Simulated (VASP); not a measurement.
The system is GeSbTe3.

```
Ge Sb Te
1.0
     4.86765    0.00000    0.00000
     0.00000    4.86765    0.00000
     0.00000    0.00000    6.80680
Ge Sb Te
1 1 3
Direct
  0.50000 0.50000 0.50000
  0.00000 0.00000 0.50000
  0.00000 0.50000 0.50000
  0.50000 0.00000 0.50000
  0.50000 0.50000 0.00000
```

The cell was generated, and may not be a known phase.

| Item | Value |
| --- | --- |
| Program | VASP 6.6.1 |
| Task | relaxation of cell and atoms |
| Functional | PBE |
| Potentials or basis | VASP PAW PBE potentials, release 64 (Ge_d, Sb, Te) |
| Cutoff | 600 eV |
| k mesh | 4 × 4 × 4 |
| Occupations | gaussian, width 0.1 eV |
| Spin | no spin polarisation |

At the start: pressure 30.8 GPa; volume 32.26 Å³/atom.

Task: Where does the relaxation end?

Result: Over 10 steps the energy falls by 1798.0 meV/atom and the volume is 38.20 Å³/atom (+18.4 %); space group P4/mmm (No. 123, to 0.1 Å) before and after.

The path:
```csv
step,energy change (eV),largest force (eV/Å),pressure (GPa),volume (Å³)
1,0.0000,0.0000,30.82,161.28
2,-5.1750,0.0000,-5.00,333.89
3,-8.1164,0.0000,-2.26,238.13
4,-8.1384,0.0000,-1.88,234.87
5,-8.1467,0.0000,-1.34,230.87
6,-8.1462,0.0000,-1.55,232.37
7,-8.4114,0.0000,-1.54,221.49
8,-8.9845,0.0000,0.40,188.70
9,-8.9798,0.0000,-0.29,193.82
10,-8.9898,0.0000,0.07,190.98
```

Final structure:
```
CELL_PARAMETERS angstrom
5.91255 0.00000 0.00000
0.00000 5.91255 0.00000
0.00000 0.00000 5.46303
ATOMIC_POSITIONS crystal
Ge 0.50000 0.50000 0.50000
Sb 0.00000 0.00000 0.50000
Te 0.00000 0.50000 0.50000
Te 0.50000 0.00000 0.50000
Te 0.50000 0.50000 0.00000
```

Caveat: the volume moved by over 15 % at a fixed basis, so the end points are rough; the highest band is partly filled, so the run has too few bands; an odd number of electrons without spin polarisation forces a metal; a magnetic or distorted state may lie lower.

Run time: the PBE cell relaxation behind this (5 atoms in its input) took 13 min (wall time) on one MPI rank of Intel Xeon Platinum 8488C (Sapphire Rapids). Command: `mpirun -np 1 vasp_std > vasp.out`. The host was shared with other jobs.
